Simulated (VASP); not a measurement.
# InP in VASP: further runs

InP is run at these levels: r2SCAN, LDA; tasks: single point.

Program: VASP 6.6.1. These are calculated values, not measurements. Logs are shortened: lines on timing, memory, paths and dates and some standing lists are left out, and cuts for length are marked.

## 1. The cell of the first run

The cell holds a slab with vacuum, 2 atoms: a = 4.196 Å, b = 4.196 Å, c = 24.600 Å, α = 90.00°, β = 90.00°, γ = 120.00°.

## 2. Single point, r2SCAN

Contents of POSCAR:

```
InP
1.0
    4.1955155231      0.0000000000      0.0000000000
   -2.0977577616      3.6334230249      0.0000000000
    0.0000000000      0.0000000000     24.6000000000
In P
1 1
Direct
    0.3333333333      0.6666666667      0.3249203510
    0.6666666667      0.3333333333      0.3417463156
```

Contents of INCAR.step1:

```
ALGO     = Normal         # electronic algorithm
DIPOL    = 0.5 0.5 0.333
EDIFF    = 1E-5           # SCF threshold, eV
ENCUT    = 440            # plane-wave cutoff, eV
GGA      = PE             # functional
GGA_COMPAT= F            
IDIPOL   = 3            
ISMEAR   = 0              # smearing method
LASPH    = T              # aspherical terms in the spheres
LCHARG   = F              # write CHGCAR
LDIPOL   = T            
LREAL    = F              # projectors in reciprocal space
LWAVE    = T              # write WAVECAR
NBANDS   = 16             # bands
NELM     = 120            # most SCF steps
NELMDL   = -8           
PREC     = Accurate       # precision mode
SIGMA    = 0.01           # smearing width, eV
```

Contents of INCAR.step2:

```
ALGO     = Normal         # electronic algorithm
DIPOL    = 0.5 0.5 0.333
EDIFF    = 1E-6           # SCF threshold, eV
ENCUT    = 440            # plane-wave cutoff, eV
GGA_COMPAT= F            
IDIPOL   = 3            
ISIF     = 2              # what is computed and relaxed
ISMEAR   = 0              # smearing method
ISTART   = 1            
LASPH    = T              # aspherical terms in the spheres
LCHARG   = T              # write CHGCAR
LDIPOL   = T            
LELF     = T              # ELF
LMIXTAU  = T            
LREAL    = F              # projectors in reciprocal space
LVACPOTAV= T            
LVHAR    = T            
LWAVE    = F              # write WAVECAR
METAGGA  = R2SCAN         # meta-GGA
NBANDS   = 16             # bands
NELM     = 120            # most SCF steps
PREC     = Accurate       # precision mode
SIGMA    = 0.01           # smearing width, eV
```

Contents of KPOINTS:

```
k-points
0
Gamma
  12 12 1
```

Potentials or basis: VASP PAW PBE potentials, release 64 (In_d, P).

The run is started by

```
cat potpaw_PBE.64/In_d/POTCAR potpaw_PBE.64/P/POTCAR > POTCAR
cp INCAR.step1 INCAR
mpirun -np 1 vasp_std > vasp.out
cp INCAR.step2 INCAR
mpirun -np 1 vasp_std > vasp.out
```

OUTCAR:

```text
EDIFF = 1E-6
   ENCUT = 440
   ISIF = 2
   ISMEAR = 0
   ISTART = 1
   LASPH = T
   LREAL = F
   METAGGA = R2SCAN
   NELM = 120
   PREC = Accurate

 ion  position               nearest neighbor table
   1  0.333  0.667  0.325-   2 2.46   2 2.46   2 2.46
   2  0.667  0.333  0.342-   1 2.46   1 2.46   1 2.46

  LATTYP: Found a hexagonal cell.
 ALAT       =     4.1955155231
 C/A-ratio  =     5.8634034041

  Lattice vectors:

 A1 = (   4.1955155231,   0.0000000000,   0.0000000000)
 A2 = (  -2.0977577616,   3.6334230249,   0.0000000000)
 A3 = (   0.0000000000,   0.0000000000,  24.6000000000)

Analysis of symmetry for initial positions (statically):
=====================================================================
 Subroutine PRICEL returns:
 Original cell was already a primitive cell.

 Routine SETGRP: Setting up the symmetry group for a
 hexagonal supercell.

 Subroutine GETGRP returns: Found  6 space group operations
 (whereof  6 operations were pure point group operations)
 out of a pool of 24 trial point group operations.

The static configuration has the point symmetry C_3v.

Analysis of symmetry for dynamics (positions and initial velocities):
=====================================================================
 Subroutine PRICEL returns:
 Original cell was already a primitive cell.

 Routine SETGRP: Setting up the symmetry group for a
 hexagonal supercell.

 Subroutine GETGRP returns: Found  6 space group operations
 (whereof  6 operations were pure point group operations)
 out of a pool of 24 trial point group operations.

The dynamic configuration has the point symmetry C_3v.

 Subroutine INISYM returns: Found  6 space group operations
 (whereof  6 operations are pure point group operations),
 and found     1 'primitive' translations

----------------------------------------------------------------------------------------

                                     Primitive cell

  volume of cell :     375.0044

  direct lattice vectors                    reciprocal lattice vectors
     4.195515523  0.000000000  0.000000000     0.238349732  0.137611282  0.000000000
    -2.097757762  3.633423025  0.000000000     0.000000000  0.275222564  0.000000000
     0.000000000  0.000000000 24.600000000     0.000000000  0.000000000  0.040650407

  length of vectors
     4.195515523  4.195515523 24.600000000     0.275222564  0.275222564  0.040650407

  position of ions in fractional coordinates (direct lattice)
     0.333333333  0.666666667  0.324920351
     0.666666667  0.333333333  0.341746316
[... 77 lines left out ...]
   ISIF   =      2    stress and relaxation
   ISYM   =      2    0-nonsym 1-usesym 2-fastsym
   POTIM  = 0.5000    time-step for ionic-motion
   TEBEG  =    0.0;   TEEND  =   0.0 temperature during run
   PSTRESS=    0.0 pullay stress
   NELECT =      18.0000    total number of electrons
   NUPDOWN=      -1.0000    fix difference up-down
   EMIN   =  10.00;   EMAX   =-10.00  energy-range for DOS
   EFERMI =   0.00;   METHOD = LEGACY
   ISMEAR =     0;   SIGMA  =   0.01  broadening in eV -4-tet -1-fermi 0-gaus
   EFERMI_NEDOS =   21; number of points for ismear=-14 and -15
   IALGO  =     38    algorithm
   IMIX   =      4    mixing-type and parameters
     AMIX     =   0.40;   BMIX     =  1.00
     AMIX_MAG =   1.60;   BMIX_MAG =  1.00
  volume/ion in A,a.u.               =     187.50      1265.33
  Fermi-wavevector in a.u.,A,eV,Ry     =   0.594959  1.124309  4.816135  0.353976
  Thomas-Fermi vector in A             =   1.644740
   LORBIT       =      0    0 simple, 1 ext, 2 COOP (PROOUT), +10 PAW based schemes
   METAGGA = R2SCAN    functional components
   LHFCALC =     F    Hartree Fock is set to
   AEXX    =    0.0000 exact exchange contribution
   IVDW    =     0    specifies the selected vdW correction
   LEPSILON=     F    determine dielectric tensor
   LRPA    =     F    only Hartree local field effects (RPA)
 non-spin polarized calculation
 Gauss-broadening in eV      SIGMA  =   0.01
  energy-cutoff  :      440.00
  volume of cell :      375.00
 maximum number of plane-waves:      7893
 NGX is ok and might be reduce to    30
   NGX = 15   NGY = 15   NGZ = 85

 number of electron      17.9999989 magnetization

 dipolmoment           0.000000      0.000000      0.079204 electrons x Angstroem

 Free energy of the ion-electron system (eV)
  ---------------------------------------------------
  ext. energy  EPLUGINS =         0.00000000
  ---------------------------------------------------
  free energy    TOTEN  =       -31.26748874 eV

  energy without entropy =      -31.26748874  energy(sigma->0) =      -31.26748874

 E-fermi :  -3.8887     XC(G=0):  -1.7229

 val. band max:       -3.9881353584   @ k =   0.3333   0.3333   0.0000
 cond. band min:      -2.5278627672   @ k =   0.0000   0.0000   0.0000
 fundamental gap:      1.4602725912
 Fermi energy:        -3.8886882818

 k-point     1 :       0.0000    0.0000    0.0000
  band No.  band energies     occupation
      1     -18.6563      2.00000
      2     -18.4913      2.00000
      3     -18.4913      2.00000
      4     -18.3658      2.00000
      5     -18.3658      2.00000
      6     -14.5918      2.00000
[... 338 lines left out ...]
      3     -18.4395      2.00000
      4     -18.3841      2.00000
      5     -18.3512      2.00000
      6     -12.9697      2.00000
[... 8 lines left out ...]
     15       4.4385      0.00000
     16       4.5419      0.00000

------------------------ aborting loop because EDIFF is reached ----------------------------------------

 vacuum level on the upper side and lower side of the slab       (xc-potential included)         0.313        -0.333

  FORCE on cell =-STRESS in cart. coord.  units (eV):
  Direction    XX          YY          ZZ          XY          YZ          ZX
  --------------------------------------------------------------------------------------
  -------------------------------------------------------------------------------------
  Total       -0.0506705     -0.0506705     -0.0063203      0.0000000      0.0000000     -0.0000000
  in kB       -0.2164858     -0.2164858     -0.0270030      0.0000000      0.0000000     -0.0000000
  external PRESSURE =      -0.1533249 kB  Pullay stress =       0.0000000 kB

 VOLUME and BASIS-vectors are now :
 -----------------------------------------------------------------------------
  energy-cutoff  :      440.00
  volume of cell :      375.00
      direct lattice vectors                 reciprocal lattice vectors
     4.195515523  0.000000000  0.000000000     0.238349732  0.137611282  0.000000000
    -2.097757762  3.633423025  0.000000000     0.000000000  0.275222564  0.000000000
     0.000000000  0.000000000 24.600000000     0.000000000  0.000000000  0.040650407

 POSITION                                       TOTAL-FORCE (eV/Angst)
 -----------------------------------------------------------------------------------
     -0.00000      2.42228      7.99304        -0.000000      0.000000      0.014813
      2.09776      1.21114      8.40696         0.000000     -0.000000     -0.014813
 -----------------------------------------------------------------------------------
    total drift:                                0.000000     -0.000001      0.001667

  FREE ENERGIE OF THE ION-ELECTRON SYSTEM (eV)
  ---------------------------------------------------
  free  energy   TOTEN  =       -31.2674887358 eV

  energy  without entropy=      -31.2674887358  energy(sigma->0) =      -31.26748874

 vacuum level on the upper side and lower side of the slab         1.812         0.872
```

OUTCAR.step1:

```text
EDIFF = 1E-5
   ENCUT = 440
   GGA = PE
   ISMEAR = 0
   LASPH = T
   LREAL = F
   NELM = 120
[... 581 lines left out ...]
     -0.00000      2.42228      7.99304         0.000000      0.000000     -0.124483
      2.09776      1.21114      8.40696        -0.000000      0.000000      0.124483
 -----------------------------------------------------------------------------------
    total drift:                                0.000000     -0.000000      0.000327

  FREE ENERGIE OF THE ION-ELECTRON SYSTEM (eV)
  ---------------------------------------------------
  free  energy   TOTEN  =        -7.5362709603 eV

  energy  without entropy=       -7.5362709603  energy(sigma->0) =       -7.53627096

 vacuum level on the upper side and lower side of the slab         1.765         0.908
```

It took 16 min on 1 thread of Intel Xeon (Emerald Rapids), shared host; peak memory 0.46 GiB.

Results:

```yaml
Free_energy: -31.2675 eV
Largest_force: 0.015 eV/Å
Band_gap_on_the_k_mesh: 1.46 eV (least direct gap 1.73 eV)
Ionisation_potential_of_the_upper_face: 5.80 eV
```

Forces in eV/Å, atoms in the order of the input:
```
In   0.000  0.000  0.015
P    0.000  0.000 -0.015
```

Levels at points of the mesh, in eV from the valence-band top:
```
           k point  band 7  band 8  band 9  band 10  band 11  band 12
(0.00, 0.00, 0.00)   -1.98   -0.27   -0.27     1.46     4.11     5.15
(0.50, 0.00, 0.00)   -5.40   -1.68   -0.34     2.36     3.07     6.72
```

Caveat: the PAW data sets were made with another functional, which shifts forces and pressure a little; spin-orbit coupling is left out, which moves the levels of the heavy elements.

## 3. Single point, LDA

This run uses another cell than the first one.

Contents of INCAR:

```
SYSTEM = InP
  PREC = Accurate
  ENCUT = 400
  EDIFF = 1E-6
  ISMEAR = -1
  SIGMA = 0.02
  LREAL = .FALSE.
  LASPH = .TRUE.
  NELM = 120
  ALGO = Normal
  ISIF = 2
  LWAVE = .FALSE.
  LCHARG = .TRUE.
  LDIPOL = .TRUE.
  IDIPOL = 3
  DIPOL = 0.5 0.5 0.333
  LELF = .TRUE.
  LVHAR = .TRUE.
  LVACPOTAV = .TRUE.
  NBANDS = 16
  GGA_COMPAT = .FALSE.
  NELMDL = -8
```

Contents of KPOINTS:

```
Automatic mesh
0
G
  6 6 1
  0 0 0
```

Contents of POSCAR:

```
InP
1.0
    4.1363041322      0.0000000000      0.0000000000
   -2.0681520661      3.5821444562      0.0000000000
    0.0000000000      0.0000000000     24.6000000000
In P
1 1
Direct
    0.3333333333      0.6666666667      0.3238543317
    0.6666666667      0.3333333333      0.3428123349
```

Potentials or basis: VASP PAW LDA potentials, release 64 (In_d, P).

The run is started by

```
cat potpaw_LDA.64/In_d/POTCAR potpaw_LDA.64/P/POTCAR > POTCAR
mpirun -np 1 vasp_std > vasp.out
```

It took 42 s on 1 thread of Intel Xeon 8481C, shared host; peak memory 0.28 GiB.

It converged, with:

* Free energy: -8.5327 eV
* Largest force: 0.009 eV/Å
* Band gap on the k mesh: 1.20 eV (least direct gap 1.35 eV)

Forces on the atoms (eV/Å):
```
In   0.000  0.000  0.009
P    0.000  0.000 -0.009
```

Levels at points of the mesh, in eV from the valence-band top:
```csv
k point,band 5,band 6,band 7,band 8,band 9,band 10,band 11,band 12,band 13,band 14
"(0.00, 0.00, 0.00)",-13.86,-10.27,-2.07,-0.15,-0.15,1.20,3.66,4.98,4.98,5.10
"(0.50, 0.00, 0.00)",-13.83,-8.84,-5.40,-1.59,-0.38,2.02,2.70,6.25,6.92,7.76
```

Caveat: spin-orbit coupling is left out, which moves the levels of the heavy elements.
